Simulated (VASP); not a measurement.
Set up this calculation in VASP 6.6.1, as the native input.

* Task: single point
* Functional: PBE
* Potentials or basis: VASP PAW PBE potentials, release 64 (Al, Sc_sv, N)
* Cutoff: 600 eV
* k mesh: 9 × 9 × 4
* Occupations: gaussian, width 0.01 eV
* Spin: no spin polarisation
* Dipole correction: no
* Further INCAR settings: ALGO = Normal; EDIFF = 1e-06; NBANDS = 20

The structure of ScAlN2 lies in POSCAR:

```
ScAlN2
1.0
    3.3222976074      0.0000000000      0.0000000000
   -1.6611488037      2.8771941269      0.0000000000
    0.0000000000      0.0000000000      5.1666431235
Al Sc N
1 1 2
Direct
    0.3333333333      0.6666666667     -0.0010057897
    0.6666666667      0.3333333333      0.4856997081
    0.3333333333      0.6666666667      0.3620601101
    0.6666666667      0.3333333333      0.9032459716
```

These files were run (other wordings do the same):

INCAR

```
SYSTEM = ScAlN2
PREC = Accurate
ENCUT = 600
EDIFF = 1E-6
ISMEAR = 0
SIGMA = 0.01
LREAL = .FALSE.
LASPH = .TRUE.
NELM = 120
ALGO = Normal
ISIF = 2
LWAVE = .FALSE.
LCHARG = .FALSE.
GGA = PE
NBANDS = 20
GGA_COMPAT = .FALSE.
```

KPOINTS

```
Automatic mesh
0
G
  9 9 4
  0 0 0
```

Potentials or basis: VASP PAW PBE potentials, release 64 (Al, Sc_sv, N).

Command:

```sh
$ cat potpaw_PBE.64/Al/POTCAR potpaw_PBE.64/Sc_sv/POTCAR potpaw_PBE.64/N/POTCAR > POTCAR
$ mpirun -np 1 vasp_std > vasp.out
```

It gave:

The pressure is 3.0 GPa and the largest force is 0.128 eV/Å. The band gap on the k mesh is 3.20 eV.

Caveat: the cell stands under pressure; an odd mesh through Γ misses points on the zone boundary, where band edges can lie.

It took 41 s on 1 thread of AMD EPYC 7R13 Processor (Zen 3), on a shared host, peak memory 0.18 GiB.
